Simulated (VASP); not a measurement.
# As (P1) in VASP: relaxation of cell and atoms with PBE

Aim: the relaxation of cell and atoms of As with PBE.

Program: VASP 6.6.1. These are calculated values, not measurements. Logs are shortened: lines on timing, memory, paths and dates and some standing lists are left out, and cuts for length are marked.

**1. The cell of the first run**

The typed cell holds 8 atoms: a = 4.975 Å, b = 5.070 Å, c = 7.946 Å, α = 89.96°, β = 92.31°, γ = 109.89°.

**2. Relaxation of cell and atoms, PBE**

File INCAR:

```
SYSTEM = As
PREC = Accurate
ENCUT = 600
EDIFF = 1E-6
ISMEAR = 0
SIGMA = 0.1
LREAL = .False.
LASPH = .True.
NELM = 100
ALGO = Normal
ISIF = 3
LWAVE = .False.
LCHARG = .False.
GGA = PE
IBRION = 2
NSW = 80
EDIFFG = -0.025
```

File KPOINTS:

```
regular mesh
0
Gamma
  4 4 2
  0 0 0
```

File POSCAR:

```
As
1.0
   -2.9563491616      2.8157657759      2.8426403951
    2.9288931880     -2.9264312363      2.9258498820
    5.6889757881      5.5459304507     -0.1381214340
As
8
Direct
    0.0290471927      0.0388583014      0.0315120064
    0.5504716887      0.5334962441      0.5387851205
    0.2818705003      0.7846437936      0.2115663731
    0.7883416518      0.2988414905      0.7113083867
    0.7493076230      0.1726394207      0.2489411886
    0.2474143729      0.6633783143      0.7516158362
    0.4312793800      0.5187430873      1.0028140388
    0.9222675905     -0.0106006519      0.5034570497
```

Potentials or basis: VASP PAW PBE potentials, release 64 (As).

The run is started by

```bash
cat potpaw_PBE.64/As/POTCAR > POTCAR
mpirun -np 1 vasp_std > vasp.out
```

OUTCAR:

```text
SYSTEM = As
   PREC = Accurate
   ENCUT = 600
   EDIFF = 1E-6
   ISMEAR = 0
   LREAL = .False.
   LASPH = .True.
   NELM = 100
   ISIF = 3
   GGA = PE
   IBRION = 2
   NSW = 80
   EDIFFG = -0.025

 ion  position               nearest neighbor table
   1  0.029  0.039  0.032-   5 2.49   3 2.50   7 2.59
   2  0.550  0.533  0.539-   4 2.35   8 2.44   6 2.54
   3  0.282  0.785  0.212-   7 2.43   5 2.49   1 2.50
   4  0.788  0.299  0.711-   2 2.35   6 2.41   8 2.54
   5  0.749  0.173  0.249-   8 2.47   3 2.49   1 2.49
   6  0.247  0.663  0.752-   7 2.38   4 2.41   2 2.54
   7  0.431  0.519  0.003-   6 2.38   3 2.43   1 2.59
   8  0.922  0.989  0.503-   2 2.44   5 2.47   4 2.54

  LATTYP: Found a triclinic cell.
 ALAT       =     4.9748509210
 B/A-ratio  =     1.0190886008
 C/A-ratio  =     1.5972584767
 COS(alpha) =     0.0007073474
 COS(beta)  =     0.0403530453
 COS(gamma) =     0.3402578586

  Lattice vectors:

 A1 = (  -2.9563491616,   2.8157657759,   2.8426403951)
 A2 = (  -2.9288931880,   2.9264312363,  -2.9258498820)
 A3 = (  -5.6889757881,  -5.5459304507,   0.1381214340)

Analysis of symmetry for initial positions (statically):
=====================================================================
 Subroutine PRICEL returns:
 Original cell was already a primitive cell.

 Routine SETGRP: Setting up the symmetry group for a
 triclinic supercell.

 Subroutine GETGRP returns: Found  1 space group operations
 (whereof  1 operations were pure point group operations)
 out of a pool of  2 trial point group operations.

The static configuration has the point symmetry C_1 .

Analysis of symmetry for dynamics (positions and initial velocities):
=====================================================================
 Subroutine PRICEL returns:
 Original cell was already a primitive cell.

 Routine SETGRP: Setting up the symmetry group for a
 triclinic supercell.

 Subroutine GETGRP returns: Found  1 space group operations
 (whereof  1 operations were pure point group operations)
 out of a pool of  2 trial point group operations.

The dynamic configuration has the point symmetry C_1 .

 Subroutine INISYM returns: Found  1 space group operations
 (whereof  1 operations are pure point group operations),
 and found     1 'primitive' translations

----------------------------------------------------------------------------------------

                                     Primitive cell

  volume of cell :     188.2838

  direct lattice vectors                    reciprocal lattice vectors
    -2.956349162  2.815765776  2.842640395    -0.084034600  0.090552817  0.174692817
     2.928893188 -2.926431236  2.925849882     0.085796017 -0.083721350  0.172157792
     5.688975788  5.545930451 -0.138121434     0.087937975  0.090159750  0.002148221

  length of vectors
     4.974850921  5.069813864  7.946122804     0.213960760  0.209782093  0.125962228

  position of ions in fractional coordinates (direct lattice)
     0.029047193  0.038858301  0.031512006
     0.550471689  0.533496244  0.538785121
     0.281870500  0.784643794  0.211566373
     0.788341652  0.298841491  0.711308387
     0.749307623  0.172639421  0.248941189
     0.247414373  0.663378314  0.751615836
     0.431279380  0.518743087  0.002814039
     0.922267590  0.989399348  0.503457050

  ion indices of the primitive-cell ions
   primitive index   ion index
                 1           1
                 2           2
                 3           3
                 4           4
                 5           5
                 6           6
                 7           7
                 8           8

----------------------------------------------------------------------------------------

 KPOINTS: regular mesh

Automatic generation of k-mesh.
 Grid dimensions read from file:
 generate k-points for:    4    4    2

 Generating k-lattice:

  Cartesian coordinates                     Fractional coordinates (reciprocal lattice)
    -0.021008650  0.022638204  0.043673204     0.250000000  0.000000000  0.000000000
     0.021449004 -0.020930337  0.043039448     0.000000000  0.250000000 -0.000000000
     0.043968988  0.045079875  0.001074111     0.000000000 -0.000000000  0.500000000

  Length of vectors
     0.053490190  0.052445523  0.062981114

  Shift w.r.t. Gamma in fractional coordinates (k-lattice)
     0.000000000  0.000000000  0.000000000

 Subroutine IBZKPT returns following result:
 ===========================================

 Found     20 irreducible k-points:

 Following reciprocal coordinates:
            Coordinates               Weight
  0.000000  0.000000  0.000000      1.000000
  0.250000 -0.000000 -0.000000      2.000000
  0.500000 -0.000000 -0.000000      1.000000
  0.000000  0.250000  0.000000      2.000000
  0.250000  0.250000  0.000000      2.000000
  0.500000  0.250000 -0.000000      2.000000
[... 12 lines left out ...]
  0.250000  0.500000  0.500000      2.000000
  0.500000  0.500000  0.500000      1.000000
   k-points           NKPTS =     20   k-points in BZ     NKDIM =     20   number of bands    NBANDS=     25
   number of dos      NEDOS =    301   number of ions     NIONS =      8
   total plane-waves  NPLWV = 107520
   dimension x,y,z NGX =    40 NGY =   42 NGZ =   64
   dimension x,y,z NGXF=    80 NGYF=   84 NGZF=  128
   ions per type =               8
   NGX,Y,Z   is equivalent  to a cutoff of  13.37, 13.77, 13.39 a.u.
   NGXF,Y,Z  is equivalent  to a cutoff of  26.73, 27.54, 26.78 a.u.
 SYSTEM =  As
   PREC   = accura    normal or accurate (medium, high low for compatibility)
   ISTART =      0    job   : 0-new  1-cont  2-samecut
   ICHARG =      2    charge: 1-file 2-atom 10-const
   ISPIN  =      1    spin polarized calculation?
   LNONCOLLINEAR =      F non collinear calculations
   LSORBIT =      F    spin-orbit coupling
   LASPH  =      T    aspherical Exc in radial PAW
   ENCUT  =  600.0 eV  44.10 Ry    6.64 a.u.   9.94 10.13 15.87*2*pi/ulx,y,z
   NELM   =    100;   NELMIN=  2; NELMDL= -5     # of ELM steps
   EDIFF  = 0.1E-05   stopping-criterion for ELM
   LREAL  =      F    real-space projection
   EDIFFG = -.3E-01   stopping-criterion for IOM
   NSW    =     80    number of steps for IOM
   IBRION =      2    ionic relax: 0-MD 1-quasi-New 2-CG
   NFREE  =      1    steps in history (QN), initial steepest desc. (CG)
   ISIF   =      3    stress and relaxation
   ISYM   =      2    0-nonsym 1-usesym 2-fastsym
   POTIM  = 0.5000    time-step for ionic-motion
   TEBEG  =    0.0;   TEEND  =   0.0 temperature during run
   PSTRESS=    0.0 pullay stress
   NELECT =      40.0000    total number of electrons
   NUPDOWN=      -1.0000    fix difference up-down
   EMIN   =  10.00;   EMAX   =-10.00  energy-range for DOS
   EFERMI =   0.00;   METHOD = LEGACY
   ISMEAR =     0;   SIGMA  =   0.10  broadening in eV -4-tet -1-fermi 0-gaus
   EFERMI_NEDOS =   21; number of points for ismear=-14 and -15
   IALGO  =     38    algorithm
   IMIX   =      4    mixing-type and parameters
     AMIX     =   0.40;   BMIX     =  1.00
     AMIX_MAG =   1.60;   BMIX_MAG =  1.00
  volume/ion in A,a.u.               =      23.54       158.83
  Fermi-wavevector in a.u.,A,eV,Ry     =   0.976841  1.845962 12.982925  0.954218
  Thomas-Fermi vector in A             =   2.107491
   LORBIT       =      0    0 simple, 1 ext, 2 COOP (PROOUT), +10 PAW based schemes
   GGA     = PE    functional components
   LHFCALC =     F    Hartree Fock is set to
   AEXX    =    0.0000 exact exchange contribution
   IVDW    =     0    specifies the selected vdW correction
   LEPSILON=     F    determine dielectric tensor
   LRPA    =     F    only Hartree local field effects (RPA)
 conjugate gradient relaxation of ions
 non-spin polarized calculation
 Gauss-broadening in eV      SIGMA  =   0.10
  energy-cutoff  :      600.00
  volume of cell :      188.28
 maximum number of plane-waves:      6312
   NGX = 19   NGY = 21   NGZ = 31

--------------------------------------- Ionic step        1  -------------------------------------------

 number of electron      39.9999998 magnetization

 Free energy of the ion-electron system (eV)
  ---------------------------------------------------
  ext. energy  EPLUGINS =         0.00000000
  ---------------------------------------------------
  free energy    TOTEN  =       -36.77197111 eV

  energy without entropy =      -36.77197111  energy(sigma->0) =      -36.77197111

------------------------ aborting loop because EDIFF is reached ----------------------------------------

  FORCE on cell =-STRESS in cart. coord.  units (eV):
  Direction    XX          YY          ZZ          XY          YZ          ZX
  --------------------------------------------------------------------------------------
  -------------------------------------------------------------------------------------
  Total        1.9365539      9.1066310      3.6095944      0.4425540      0.6117958      0.3560595
  in kB       16.4788585     77.4917151     30.7153837      3.7658568      5.2059986      3.0298426
  external PRESSURE =      41.5619858 kB  Pullay stress =       0.0000000 kB
[... 107 lines left out ...]
  FREE ENERGIE OF THE ION-ELECTRON SYSTEM (eV)
  ---------------------------------------------------
  free  energy   TOTEN  =       -37.0825193951 eV

  energy  without entropy=      -37.0825193951  energy(sigma->0) =      -37.08251940

[... ionic steps 4 to 14 ...]

--------------------------------------- Ionic step       15  -------------------------------------------

 number of electron      40.0000000 magnetization

------------------------ aborting loop because EDIFF is reached ----------------------------------------

  FORCE on cell =-STRESS in cart. coord.  units (eV):
  Direction    XX          YY          ZZ          XY          YZ          ZX
  --------------------------------------------------------------------------------------
  -------------------------------------------------------------------------------------
  Total        0.0471721     -0.0356386      0.0026011      0.0436078      0.0248411     -0.0079813
  in kB        0.3884279     -0.2934580      0.0214178      0.3590783      0.2045483     -0.0657204
  external PRESSURE =       0.0387959 kB  Pullay stress =       0.0000000 kB
[... 69 lines left out ...]
  energy  without entropy=      -37.1430008666  energy(sigma->0) =      -37.14300087

--------------------------------------- Ionic step       17  -------------------------------------------

 number of electron      40.0000000 magnetization

 Free energy of the ion-electron system (eV)
  ---------------------------------------------------
  ext. energy  EPLUGINS =         0.00000000
  ---------------------------------------------------
  free energy    TOTEN  =       -37.14335086 eV

  energy without entropy =      -37.14335086  energy(sigma->0) =      -37.14335086

 E-fermi :   3.9160     XC(G=0):  -9.3325

 val. band max:        3.4789109128   @ k =   0.5000   0.2500   0.5000
 cond. band min:       4.5629044324   @ k =   0.2500  -0.0000   0.5000
 fundamental gap:      1.0839935196
 Fermi energy:         3.9159611289

 k-point     1 :       0.0000    0.0000    0.0000
  band No.  band energies     occupation
      1     -10.2532      2.00000
      2      -9.1103      2.00000
      3      -7.9315      2.00000
      4      -5.9602      2.00000
      5      -5.2792      2.00000
      6      -5.2319      2.00000
[... 584 lines left out ...]
  FREE ENERGIE OF THE ION-ELECTRON SYSTEM (eV)
  ---------------------------------------------------
  free  energy   TOTEN  =       -37.1433508569 eV

  energy  without entropy=      -37.1433508569  energy(sigma->0) =      -37.14335086

 reached required accuracy - stopping structural energy minimisation
```

It took 9.3 min on 1 thread of AMD EPYC 9R45 (Zen 5), shared host; peak memory 0.33 GiB.

What came out:

| Quantity | Value |
| --- | --- |
| Free energy | -37.1434 eV |
| Relaxed volume | 24.34 Å³/atom |
| Relaxed cell | a = 5.016 Å, b = 5.036 Å, c = 8.197 Å, α = 89.77°, β = 90.55°, γ = 109.84° |
| Space group after relaxing (to 0.1 Å) | I2_13 (No. 199) |
| Energy gained by relaxing | 46.4 meV/atom |
| Ionic steps | 17 |
| Pressure after relaxing | 0.0 GPa |
| Largest force after relaxing | 0.023 eV/Å |
| Band gap on the k mesh | 1.08 eV |

Forces on the atoms (eV/Å):
```
As  -0.001 -0.006 -0.008
As   0.007  0.020  0.004
As  -0.004  0.000  0.010
As   0.007 -0.011  0.020
As  -0.007 -0.001 -0.011
As   0.010  0.003 -0.003
As  -0.013 -0.010  0.010
As   0.001  0.005 -0.022
```

The path:
```tsv
step	energy change (eV)	largest force (eV/Å)	pressure (GPa)	volume (Å³)
1	0.0000	1.7096	4.16	188.28
2	-0.2059	0.5551	-2.89	205.31
3	-0.3105	0.4375	-0.66	198.52
4	-0.3519	0.2053	-0.28	196.95
5	-0.3597	0.1168	0.00	195.93
6	-0.3630	0.0928	-0.03	195.75
7	-0.3633	0.1032	-0.04	195.68
8	-0.3658	0.0818	-0.03	195.40
9	-0.3666	0.0797	-0.02	195.13
10	-0.3680	0.0580	0.02	194.88
11	-0.3691	0.0580	0.11	194.35
12	-0.3699	0.0477	0.05	194.45
13	-0.3701	0.0665	-0.01	194.56
14	-0.3701	0.0627	0.00	194.54
15	-0.3705	0.0469	0.00	194.57
16	-0.3710	0.0332	0.01	194.67
17	-0.3714	0.0233	0.02	194.76
```

Final structure:
```yaml
crystal:
  lattice:
    - [-2.92056, 2.88676, 2.88012]
    - [2.91971, -2.90640, 2.89715]
    - [5.82021, 5.77131, -0.01943]
  atoms:
    - { symbol: As, position: [0.03118, 0.03573, 0.03585] }
    - { symbol: As, position: [0.53153, 0.53515, 0.53499] }
    - { symbol: As, position: [0.28434, 0.78262, 0.21397] }
    - { symbol: As, position: [0.78423, 0.28114, 0.71339] }
    - { symbol: As, position: [0.75371, 0.18039, 0.24974] }
    - { symbol: As, position: [0.25366, 0.67880, 0.74914] }
    - { symbol: As, position: [0.43003, 0.50301, 0.00181] }
    - { symbol: As, position: [0.93131, 0.00317, 0.50111] }
```

A k mesh can miss the band edges.
